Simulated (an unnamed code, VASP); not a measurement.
# MnHg: VASP beside the unnamed code

```
Mn Hg
1.0
     3.31500    0.00000    0.00000
     0.00000    3.31500    0.00000
     0.00000    0.00000    3.31500
Mn Hg
1 1
Direct
  0.50000 0.50000 0.52413
  0.00000 0.00000 0.00000
```

Alike in both runs: task single point; functional PBE; k mesh 11 × 11 × 11; occupations fermi-dirac, width 0.08 eV; collinear spin.

|  | VASP | unnamed code |
| --- | --- | --- |
| version | VASP 6.6.1 | unnamed code |
| potentials or method | VASP PAW PBE potentials, release 64 (Mn_pv, Hg), cutoff 520 eV | all-electron LAPW, scalar-relativistic |

The unnamed code gave:

- pressure (GPa): 0.7
- traceless stress, the component that is largest in VASP (GPa): -0.13
- rms of the force components (eV/Å): 0.146
- net moment per atom (μB): 1.96
- size of the moment on the site where the two differ most (μB): 3.92

Which values does VASP return?

Pressure (GPa): 1.2; traceless stress, the component that is largest in VASP (GPa): -0.13; rms of the force components (eV/Å): 0.150; net moment per atom (μB): 1.96; size of the moment on the site where the two differ most (μB): 3.82.

Site moments also hang on the region over which each program counts them. Atom by atom the forces differ by 0.004 eV/Å (rms over components). The unnamed code ran all-electron here, and VASP with PAW potentials.

Spin-orbit coupling is off throughout.
